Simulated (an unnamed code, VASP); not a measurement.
**NiO in VASP and in the unnamed code**

Contents of POSCAR:

```
NiO
1.0
    0.0000000000      2.0913095100      2.0913095100
    2.0913095100      0.0000000000      2.0913095100
    2.0913095100      2.0913095100      0.0000000000
Ni O
1 1
Direct
    0.0000000000      0.0000000000      0.0000000000
    0.5000000000      0.5000000000      0.5000000000
```

The input INCAR.step1:

```
SYSTEM = NiO
PREC     = Accurate       ! precision mode
ENCUT    = 1480           ! plane-wave cutoff, eV
ISMEAR   = -1             ! smearing method
SIGMA    = 0.05           ! smearing width, eV
LREAL    = .FALSE.        ! projectors in reciprocal space
LASPH    = .TRUE.         ! aspherical terms in the spheres
NELM     = 200            ! most SCF steps
ISPIN    = 2              ! spin polarisation
MAGMOM   = 1 0            ! initial moments
LMAXMIX  = 4              ! l up to which the mixer works
NBANDS   = 23             ! bands
GGA      = PE             ! functional
ALGO     = Normal         ! electronic algorithm
EDIFF    = 1E-5           ! SCF threshold, eV
LWAVE    = .TRUE.         ! write WAVECAR
LCHARG   = .FALSE.        ! write CHGCAR
GGA_COMPAT= .FALSE.
```

The input INCAR.step2:

```
SYSTEM = NiO
PREC     = Accurate       ! precision mode
ENCUT    = 1480           ! plane-wave cutoff, eV
EDIFF    = 1E-6           ! SCF threshold, eV
ISMEAR   = -1             ! smearing method
SIGMA    = 0.05           ! smearing width, eV
LREAL    = .FALSE.        ! projectors in reciprocal space
LASPH    = .TRUE.         ! aspherical terms in the spheres
NELM     = 200            ! most SCF steps
ALGO     = Normal         ! electronic algorithm
ISIF     = 2              ! what is computed and relaxed
LWAVE    = .FALSE.        ! write WAVECAR
LCHARG   = .FALSE.        ! write CHGCAR
ISPIN    = 2              ! spin polarisation
MAGMOM   = 1 0            ! initial moments
LORBIT   = 11             ! projections on sites
LMAXMIX  = 4              ! l up to which the mixer works
METAGGA  = R2SCAN         ! meta-GGA
LMIXTAU  = .TRUE.       
NBANDS   = 23             ! bands
ISTART   = 1            
GGA_COMPAT= .FALSE.
```

KPOINTS

```
regular mesh
0
G
  6 6 6
  0 0 0
```

Contents of input.yaml:

```yaml
crystal:
  lattice:
    - [0.0, 2.09130951, 2.09130951]
    - [2.09130951, 0.0, 2.09130951]
    - [2.09130951, 2.09130951, 0.0]
  atoms:
    - { symbol: Ni, position: [0.0, 0.0, 0.0], spin: 1.0 }
    - { symbol: O, position: [0.5, 0.5, 0.5] }
hamiltonian:
  xc: r2scan
  pseudopotentials: { kind: paw }
magnetization:
  spin_polarized: true
kpoints:
  mp_grid: { grid: [6, 6, 6] }
scf:
  occupations: { method: fermi_dirac, width: 0.05 }
  n_extra_bands: 6
output:
  forces: true
  stress: true
  eigenvalues: true
  dos: { projected: true, de: 0.05, nscf_kmesh: { grid: [9, 9, 9] } }
```

Alike in both runs: functional r2SCAN; k mesh 6 × 6 × 6; occupations fermi-dirac, width 0.05 eV; collinear spin.

|  | VASP | unnamed code |
| --- | --- | --- |
| version | VASP 6.6.1 | unnamed code |
| potentials or method | VASP PAW PBE potentials, release 64 (Ni_sv_GW, O_h) | unnamed-code PAW |
| plane-wave cutoff (eV) | 1480 | 500 |
| valence electrons in the cell | 24 | 24 |
| task | single point | projected density of states |

|  | VASP | unnamed code | unnamed code less VASP |
| --- | --- | --- | --- |
| gap on the k mesh at the Fermi level (eV) | 0.84 | 0.81 | -0.033 |
| least direct gap on the mesh (eV) | 1.91 | 1.87 | -0.039 |
| pressure (GPa) | 0.7 | 0.9 | +0.22 |
| net moment per atom (μB) | 1.00 | 1.00 | 0.000 |
| size of the moment on the site where the two differ most (μB) | 0.21 | 0.29 | +0.074 |

VASP's potentials were made for PBE, not for r2SCAN. Site moments also hang on the region over which each program counts them.

The k mesh is coarse, so the values compare programs but aren't converged. Noted on the unnamed code's run: the magnetic or orbital state may not be the lowest.

Run times:

- unnamed code: 3.7 s of wall time on 2 threads of an Arm Neoverse V1, started by `dft run input.yaml --threads 2 --pin off --max-ram 5632MiB --backend cpu --events-out ev --progress --plain --runs-dir out`.

Each run was timed once on a shared host, so it is rough. A run may also have computed things that aren't shown. The unnamed code was a development build.
